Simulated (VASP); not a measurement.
# VSeS3 (Pm-3m) in VASP: further runs, part 2 of 2

VASP 6.6.1.

### 4 Relaxation of cell and atoms, PBE

This run uses another cell than the first one, of 18.29 Å³/atom.

The input, INCAR:

```
ALGO = Normal ; EDIFF = 1E-7
EDIFFG = -0.01 ; ENCUT = 500
GGA = PE ; GGA_COMPAT = False
IBRION = 2 ; ISIF = 3
ISMEAR = 0 ; LASPH = True
LCHARG = False ; LREAL = False
LWAVE = False ; NELM = 120
NELMIN = 4 ; NSW = 100
PREC = Accurate ; SIGMA = 0.1
```

The input, KPOINTS:

```
k-points
0
Gamma
  8 8 8
```

The input, POSCAR:

```
VSeS3
1.0
    4.5050893300      0.0000000000      0.0000000000
    0.0000000000      4.5050893300      0.0000000000
    0.0000000000      0.0000000000      4.5050893300
V Se S
1 1 3
Direct
    0.0000000000      0.0000000000      0.0000000000
    0.5000000000      0.5000000000      0.5000000000
    0.5000000000      0.0000000000      0.0000000000
    0.0000000000      0.5000000000      0.0000000000
    0.0000000000      0.0000000000      0.5000000000
```

Potentials or basis: VASP PAW PBE potentials, release 64 (V_sv, Se, S).

Started as:

```
$ cat potpaw_PBE.64/V_sv/POTCAR potpaw_PBE.64/Se/POTCAR potpaw_PBE.64/S/POTCAR > POTCAR
$ mpirun -np 1 vasp_std > vasp.out
```

OUTCAR:

```text
EDIFF = 1E-7
   EDIFFG = -0.01
   ENCUT = 500
   GGA = PE
   IBRION = 2
   ISIF = 3
   ISMEAR = 0
   LASPH = True
   LREAL = False
   NELM = 120
   NELMIN = 4
   NSW = 100
   PREC = Accurate

 ion  position               nearest neighbor table
   1  0.000  0.000  0.000-   3 2.25   4 2.25   5 2.25   5 2.25   4 2.25   3 2.25
   2  0.500  0.500  0.500-
   3  0.500  0.000  0.000-   1 2.25   1 2.25
   4  0.000  0.500  0.000-   1 2.25   1 2.25
   5  0.000  0.000  0.500-   1 2.25   1 2.25

  LATTYP: Found a simple cubic cell.
 ALAT       =     4.5050893300

  Lattice vectors:

 A1 = (   4.5050893300,   0.0000000000,   0.0000000000)
 A2 = (   0.0000000000,   4.5050893300,   0.0000000000)
 A3 = (   0.0000000000,   0.0000000000,   4.5050893300)

Analysis of symmetry for initial positions (statically):
=====================================================================
 Subroutine PRICEL returns:
 Original cell was already a primitive cell.

 Routine SETGRP: Setting up the symmetry group for a
 simple cubic supercell.

 Subroutine GETGRP returns: Found 48 space group operations
 (whereof 48 operations were pure point group operations)
 out of a pool of 48 trial point group operations.

The static configuration has the point symmetry O_h .

Analysis of symmetry for dynamics (positions and initial velocities):
=====================================================================
 Subroutine PRICEL returns:
 Original cell was already a primitive cell.

 Routine SETGRP: Setting up the symmetry group for a
 simple cubic supercell.

 Subroutine GETGRP returns: Found 48 space group operations
 (whereof 48 operations were pure point group operations)
 out of a pool of 48 trial point group operations.

The dynamic configuration has the point symmetry O_h .

 Subroutine INISYM returns: Found 48 space group operations
 (whereof 48 operations are pure point group operations),
 and found     1 'primitive' translations

----------------------------------------------------------------------------------------

                                     Primitive cell

  volume of cell :      91.4345

  direct lattice vectors                    reciprocal lattice vectors
     4.505089330  0.000000000  0.000000000     0.221971181  0.000000000  0.000000000
     0.000000000  4.505089330  0.000000000     0.000000000  0.221971181  0.000000000
     0.000000000  0.000000000  4.505089330     0.000000000  0.000000000  0.221971181

  length of vectors
     4.505089330  4.505089330  4.505089330     0.221971181  0.221971181  0.221971181

  position of ions in fractional coordinates (direct lattice)
     0.000000000  0.000000000  0.000000000
     0.500000000  0.500000000  0.500000000
     0.500000000  0.000000000  0.000000000
     0.000000000  0.500000000  0.000000000
     0.000000000  0.000000000  0.500000000

  ion indices of the primitive-cell ions
   primitive index   ion index
                 1           1
                 2           2
                 3           3
                 4           4
                 5           5

----------------------------------------------------------------------------------------

 KPOINTS: k-points

Automatic generation of k-mesh.
 Grid dimensions read from file:
 generate k-points for:    8    8    8
[... 24 lines left out ...]
  0.375000  0.000000  0.000000      6.000000
  0.500000  0.000000  0.000000      3.000000
  0.125000  0.125000  0.000000     12.000000
[... 16 lines left out ...]
  0.375000  0.375000  0.125000     24.000000
  0.500000  0.375000  0.125000     24.000000
 [... further k-points ...]
   k-points           NKPTS =     35   k-points in BZ     NKDIM =     35   number of bands    NBANDS=     22
   number of dos      NEDOS =    301   number of ions     NIONS =      5
   total plane-waves  NPLWV =  46656
   dimension x,y,z NGX =    36 NGY =   36 NGZ =   36
   dimension x,y,z NGXF=    72 NGYF=   72 NGZF=   72
   ions per type =               1   1   3
   NGX,Y,Z   is equivalent  to a cutoff of  13.28, 13.28, 13.28 a.u.
   NGXF,Y,Z  is equivalent  to a cutoff of  26.57, 26.57, 26.57 a.u.
 SYSTEM =  unknown system
   PREC   = accura    normal or accurate (medium, high low for compatibility)
   ISTART =      0    job   : 0-new  1-cont  2-samecut
   ICHARG =      2    charge: 1-file 2-atom 10-const
   ISPIN  =      1    spin polarized calculation?
   LNONCOLLINEAR =      F non collinear calculations
   LSORBIT =      F    spin-orbit coupling
   LASPH  =      T    aspherical Exc in radial PAW
   ENCUT  =  500.0 eV  36.75 Ry    6.06 a.u.   8.21  8.21  8.21*2*pi/ulx,y,z
   NELM   =    120;   NELMIN=  4; NELMDL= -5     # of ELM steps
   EDIFF  = 0.1E-06   stopping-criterion for ELM
   LREAL  =      F    real-space projection
   EDIFFG = -.1E-01   stopping-criterion for IOM
   NSW    =    100    number of steps for IOM
   IBRION =      2    ionic relax: 0-MD 1-quasi-New 2-CG
   NFREE  =      1    steps in history (QN), initial steepest desc. (CG)
   ISIF   =      3    stress and relaxation
   ISYM   =      2    0-nonsym 1-usesym 2-fastsym
   POTIM  = 0.5000    time-step for ionic-motion
   TEBEG  =    0.0;   TEEND  =   0.0 temperature during run
   PSTRESS=    0.0 pullay stress
   NELECT =      37.0000    total number of electrons
   NUPDOWN=      -1.0000    fix difference up-down
   EMIN   =  10.00;   EMAX   =-10.00  energy-range for DOS
   EFERMI =   0.00;   METHOD = LEGACY
   ISMEAR =     0;   SIGMA  =   0.10  broadening in eV -4-tet -1-fermi 0-gaus
   EFERMI_NEDOS =   21; number of points for ismear=-14 and -15
   IALGO  =     38    algorithm
   IMIX   =      4    mixing-type and parameters
     AMIX     =   0.40;   BMIX     =  1.00
     AMIX_MAG =   1.60;   BMIX_MAG =  1.00
  volume/ion in A,a.u.               =      18.29       123.41
  Fermi-wavevector in a.u.,A,eV,Ry     =   1.210892  2.288254 19.949664  1.466259
  Thomas-Fermi vector in A             =   2.346424
   LORBIT       =      0    0 simple, 1 ext, 2 COOP (PROOUT), +10 PAW based schemes
   GGA     = PE    functional components
   LHFCALC =     F    Hartree Fock is set to
   AEXX    =    0.0000 exact exchange contribution
   IVDW    =     0    specifies the selected vdW correction
   LEPSILON=     F    determine dielectric tensor
   LRPA    =     F    only Hartree local field effects (RPA)
 conjugate gradient relaxation of ions
 non-spin polarized calculation
 Gauss-broadening in eV      SIGMA  =   0.10
  energy-cutoff  :      500.00
  volume of cell :       91.43
 maximum number of plane-waves:      2360
 NGX is ok and might be reduce to    36
   NGX = 17   NGY = 17   NGZ = 17

--------------------------------------- Ionic step        1  -------------------------------------------

 number of electron      36.9999993 magnetization

 Free energy of the ion-electron system (eV)
  ---------------------------------------------------
  ext. energy  EPLUGINS =         0.00000000
  ---------------------------------------------------
  free energy    TOTEN  =       -24.05996051 eV

  energy without entropy =      -24.02841138  energy(sigma->0) =      -24.04418594

------------------------ aborting loop because EDIFF is reached ----------------------------------------

  FORCE on cell =-STRESS in cart. coord.  units (eV):
  Direction    XX          YY          ZZ          XY          YZ          ZX
  --------------------------------------------------------------------------------------
  -------------------------------------------------------------------------------------
  Total        1.8399455      1.8399455      1.8399455      0.0000000      0.0000000     -0.0000000
  in kB       32.2407643     32.2407643     32.2407643      0.0000000      0.0000000     -0.0000000
  external PRESSURE =      32.2407643 kB  Pullay stress =       0.0000000 kB
[... 65 lines left out ...]
--------------------------------------- Ionic step        3  -------------------------------------------

 number of electron      36.9999989 magnetization

 Free energy of the ion-electron system (eV)
  ---------------------------------------------------
  ext. energy  EPLUGINS =         0.00000000
  ---------------------------------------------------
  free energy    TOTEN  =       -24.09109875 eV

  energy without entropy =      -24.05851226  energy(sigma->0) =      -24.07480550

 E-fermi :   5.1863     XC(G=0): -10.3744

 val. band max:        5.1715140313   @ k =   0.3750   0.0000   0.0000
 cond. band min:       5.1877336725   @ k =   0.5000   0.5000   0.5000
 fundamental gap:      0.0162196413
 Fermi energy:         5.1862784250

 k-point     1 :       0.0000    0.0000    0.0000
  band No.  band energies     occupation
      1     -59.5102      2.00000
      2     -33.3816      2.00000
      3     -33.3816      2.00000
      4     -33.3816      2.00000
      5      -9.3138      2.00000
      6      -6.8511      2.00000
[... 589 lines left out ...]
     21       6.7045      0.00000
     22       6.7258      0.00000

 [... further k-points ...]
[... 5 lines left out ...]
  --------------------------------------------------------------------------------------
  -------------------------------------------------------------------------------------
  Total       -0.0018301     -0.0018301     -0.0018301      0.0000000     -0.0000000      0.0000000
  in kB       -0.0309876     -0.0309876     -0.0309876      0.0000000     -0.0000000      0.0000000
  external PRESSURE =      -0.0309876 kB  Pullay stress =       0.0000000 kB
[... 20 lines left out ...]
  FREE ENERGIE OF THE ION-ELECTRON SYSTEM (eV)
  ---------------------------------------------------
  free  energy   TOTEN  =       -24.0910987494 eV

  energy  without entropy=      -24.0585122575  energy(sigma->0) =      -24.07480550

 reached required accuracy - stopping structural energy minimisation
```

CONTCAR:

```text
VSeS3
   1.00000000000000
     4.5568628051383246    0.0000000000000000   -0.0000000000000000
     0.0000000000000000    4.5568628051383246    0.0000000000000000
     0.0000000000000000    0.0000000000000000    4.5568628051383246
  V               Se              S
     1     1     3
Direct
     0.0000000000000000    0.0000000000000000    0.0000000000000000
     0.5000000000000000    0.5000000000000000    0.5000000000000000
     0.5000000000000000    0.0000000000000000    0.0000000000000000
     0.0000000000000000    0.5000000000000000    0.0000000000000000
     0.0000000000000000    0.0000000000000000    0.5000000000000000

  0.00000000E+00  0.00000000E+00  0.00000000E+00
  0.00000000E+00  0.00000000E+00  0.00000000E+00
  0.00000000E+00  0.00000000E+00  0.00000000E+00
  0.00000000E+00  0.00000000E+00  0.00000000E+00
  0.00000000E+00  0.00000000E+00  0.00000000E+00
```

It took 10 min on 1 thread of Intel Xeon 8259CL, shared host; peak memory 0.23 GiB.

Results:

```yaml
Free_energy: -24.0911 eV
Relaxed_volume: 18.92 Å³/atom
Relaxed_cell: a = 4.557 Å, b = 4.557 Å, c = 4.557 Å, α = 90.00°, β = 90.00°, γ = 90.00°
Space_group_after_relaxing_to_0.1_Å: Pm-3m (No. 221)
Energy_gained_by_relaxing: 6.2 meV/atom
Ionic_steps: 3
Pressure_after_relaxing: 0.0 GPa
Band_gap_on_the_k_mesh: zero (an odd number of electrons rules out a gap without spin polarisation)
```

The path:
```tsv
step	energy change (eV)	largest force (eV/Å)	pressure (GPa)	volume (Å³)
1	0.0000	0.0000	3.22	91.43
2	-0.0224	0.0000	-1.53	96.39
3	-0.0311	0.0000	0.00	94.62
```

Final structure:
```
CELL_PARAMETERS angstrom
4.55686 0.00000 0.00000
0.00000 4.55686 0.00000
0.00000 0.00000 4.55686
ATOMIC_POSITIONS crystal
V 0.00000 0.00000 0.00000
Se 0.50000 0.50000 0.50000
S 0.50000 0.00000 0.00000
S 0.00000 0.50000 0.00000
S 0.00000 0.00000 0.50000
```

Caveat: an odd number of electrons without spin polarisation forces a metal; a magnetic or distorted state may lie lower; the run has no spin polarisation. With open d or f shells a metallic result of PBE can be an artefact of self-interaction; +U or a hybrid may open a gap.

### 5 Summary

| task | spin | cell | k mesh | gap on the mesh (eV) | pressure (GPa) |
| --- | --- | --- | --- | --- | --- |
| single point | off | a = 4.557 Å, 5 atoms | 8 × 8 × 8 | none | 0.0 |
| single point | collinear, ferromagnetic start | a = 4.505 Å, 5 atoms | 4 × 4 × 4 | none | 2.9 |
| relaxation of cell and atoms | off | relaxed from a = 4.505 Å, 5 atoms | 8 × 8 × 8 | none | 0.0 |

Alike in all rows: level PBE; potentials or basis VASP PAW PBE potentials, release 64 (V_sv, Se, S); cutoff (eV) 500; smearing gaussian 0.1 eV.

Caveats: an odd number of electrons without spin polarisation forces a metal (at least some runs); a magnetic or distorted state may lie lower (at least some runs); the moments typed at the start vanished in this run (at least some runs).

Total energies depend on the potentials used, so only differences within one code and one set of settings carry meaning.

The gap in the log of VASP goes by the Fermi energy; the results here count the filled bands.